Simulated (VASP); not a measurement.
Set up this calculation in VASP 6.6.1, as the native input.

```yaml
Task: single point
Functional: PBE
Dispersion: D3(BJ)
Potentials_or_basis: VASP PAW PBE potentials, release 64 (S, F_h)
Cutoff: 1010 eV
k_mesh: 4 × 4 × 1
Occupations: gaussian, width 0.1 eV
Spin: no spin polarisation
Dipole_correction: yes
Further_INCAR_settings: ALGO = Normal; EDIFF = 1e-06; NBANDS = 33; NELMDL = -8
```

The structure of SF6 lies in POSCAR:

```
SF6
1.0
    5.4721979616      0.0000000000      0.0000000000
   -1.8240659872      5.1592377156      0.0000000000
    0.0000000000      0.0000000000     25.6280309258
S F
1 6
Direct
    0.8479567617      0.6489835432      0.6544149937
    0.7090467417      0.7403572884      0.6065559983
    0.9855759169      0.5585323883      0.7019316713
    0.5885515758      0.4107168919      0.6648791050
    1.1068651702      0.8871556704      0.6434429127
    0.7500099806      0.8254723794      0.6931012054
    0.9455396484      0.4725531582      0.6153779339
```

The input as run:

INCAR

```
SYSTEM = SF6
PREC = Accurate
ENCUT = 1010
EDIFF = 1E-6
ISMEAR = 0
SIGMA = 0.1
LREAL = .FALSE.
LASPH = .TRUE.
NELM = 120
ALGO = Normal
ISIF = 2
LWAVE = .FALSE.
LCHARG = .FALSE.
LDIPOL = .TRUE.
IDIPOL = 3
DIPOL = 0.5 0.5 0.654
GGA = PE
IVDW = 12
NBANDS = 33
GGA_COMPAT = .FALSE.
NELMDL = -8
```

KPOINTS

```
Automatic mesh
0
G
  4 4 1
  0 0 0
```

Potentials or basis: VASP PAW PBE potentials, release 64 (S, F_h).

Launch:

```sh
$ cat potpaw_PBE.64/S/POTCAR potpaw_PBE.64/F_h/POTCAR > POTCAR
$ mpirun -np 1 vasp_std > vasp.out
```

Results of the run:

* Largest force: 0.436 eV/Å
* Gap between the frontier levels: 6.27 eV
* Dispersion energy per atom: -0.028 eV

Run time: 31 min on 1 thread of Intel(R) Xeon(R) Platinum 8559C (Emerald Rapids) (shared host), peak memory 1.8 GiB.
